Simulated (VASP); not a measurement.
# W3S: relaxation of the atoms with PBE

W3S, a slab with vacuum:

```xyz
4
Lattice="2.7572 0.0000 0.0000 -0.9191 2.5995 0.0000 0.0000 0.0000 19.8562" Properties=species:S:1:pos:R:3 pbc="T T T"
W     0.9191    1.2997    4.0000
W     0.0000    0.0000    6.1781
W     0.9191    1.2997    8.3562
S     0.9191    2.5995   10.3154
```

- Program: VASP 6.6.1
- Task: relaxation of the atoms
- Functional: PBE
- Potentials or basis: VASP PAW PBE potentials, release 64 (W_sv, S)
- Cutoff: 520 eV
- k mesh: 10 × 10 × 1
- Occupations: gaussian, width 0.1 eV
- Spin: no spin polarisation
- Dipole correction: yes
- Atoms held fixed (from 0): [0, 1, 2]
- Further INCAR settings: ALGO = Fast; EDIFF = 1e-06; IBRION = 2; EDIFFG = -0.025; NSW = 36
- Atoms held along some axes (from 0): atom 3 along a and b

```json
{
 "Energy gained by relaxing": "12.5 meV/atom",
 "Ionic steps": "4",
 "Band gap on the k mesh": "zero (bands 24 and 25 overlap by 1.35 eV)"
}
```

Step by step:
| step | energy change (eV) | largest force on free atoms (eV/Å) | pressure (GPa) |
| --- | --- | --- | --- |
| 1 | 0.0000 | 0.8868 | 1.71 |
| 2 | -0.0312 | 0.5656 | 2.44 |
| 3 | -0.0499 | 0.0255 | 3.68 |
| 4 | -0.0500 | 0.0053 | 3.63 |

Final structure:
```
CELL_PARAMETERS angstrom
2.75716 0.00000 0.00000
-0.91905 2.59948 0.00000
0.00000 0.00000 19.85622
ATOMIC_POSITIONS crystal
W 0.50000 0.50000 0.20145
W 0.00000 0.00000 0.31114
W 0.50000 0.50000 0.42084
S 0.66667 0.00000 0.51422
```

Levels at points of the mesh, in eV from the Fermi level:
| k point | band 21 | band 22 | band 23 | band 24 | band 25 | band 26 | band 27 | band 28 |
| --- | --- | --- | --- | --- | --- | --- | --- | --- |
| (0.00, 0.00, 0.00) | -1.45 | -1.28 | -1.06 | -0.06 | 0.19 | 0.79 | 1.55 | 1.77 |
| (0.50, 0.00, 0.00) | -2.06 | -1.37 | -0.89 | 0.63 | 1.52 | 2.06 | 2.19 | 2.55 |
| (0.00, 0.50, 0.00) | -1.82 | -1.41 | -0.12 | 0.84 | 1.62 | 2.18 | 2.33 | 2.61 |
| (0.50, 0.50, 0.00) | -2.31 | -1.63 | -0.48 | 1.02 | 1.34 | 1.64 | 2.72 | 3.28 |

Run time: 25 min on 1 thread of Oxide Virtual Turin-like Processor, with other jobs on the host, peak memory 0.37 GiB.

Caveat: spin-orbit coupling is left out, which moves the levels of the heavy elements.
